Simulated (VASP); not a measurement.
Bi2Te5: single point with PBE

The system is Bi2Te5.

```
Bi Te
1.0
     5.59426    0.00000    0.00000
    -2.79713    4.84477    0.00000
     0.00000    0.00000    9.28981
Bi Te
2 5
Direct
  0.00000 0.00000 0.82341
  0.00000 0.00000 0.17659
  0.33333 0.66667 0.25603
  0.33333 0.66667 0.74397
  0.66667 0.33333 0.74397
  0.66667 0.33333 0.25603
  0.00000 0.00000 0.50000
```

The cell was generated, and may not be a known phase.

```yaml
Program: VASP 6.6.1
Task: single point
Functional: PBE
Potentials_or_basis: VASP PAW PBE potentials, release 64 (Bi_d, Te)
Cutoff: 500 eV
k_mesh: 4 × 4 × 2
Occupations: gaussian, width 0.2 eV
Spin: no spin polarisation
```

```yaml
Pressure: -0.1 GPa
Largest_force: 0.026 eV/Å
Band_gap_on_the_k_mesh: zero (bands 30 and 31 overlap by 1.12 eV)
```

Forces on the atoms (eV/Å):
```
Bi   0.000  0.000  0.026
Bi   0.000  0.000 -0.026
Te   0.000  0.000 -0.010
Te   0.000  0.000  0.010
Te   0.000  0.000  0.010
Te   0.000  0.000 -0.010
Te   0.000  0.000  0.000
```

Stress tensor (GPa, compression positive):
```
-0.11  0.00  0.00
 0.00 -0.11  0.00
 0.00  0.00  0.01
```

Levels at points of the mesh, in eV from the Fermi level:
```csv
k point,band 28,band 29,band 30,band 31,band 32,band 33
"(0.00, 0.00, 0.00)",-1.24,-0.60,-0.60,-0.40,-0.36,0.59
"(0.50, 0.00, 0.00)",-0.55,-0.37,-0.18,0.52,0.87,0.94
"(0.00, 0.00, 0.50)",-1.32,-0.38,-0.38,0.01,0.14,1.68
"(0.50, 0.00, 0.50)",-0.77,-0.54,0.72,0.94,1.00,1.03
```

Wall time 3.9 min on 1 thread of Intel Xeon 8481C, with other jobs on the host, peak memory 0.35 GiB.

Caveat: spin-orbit coupling is left out, which moves the levels of the heavy elements.
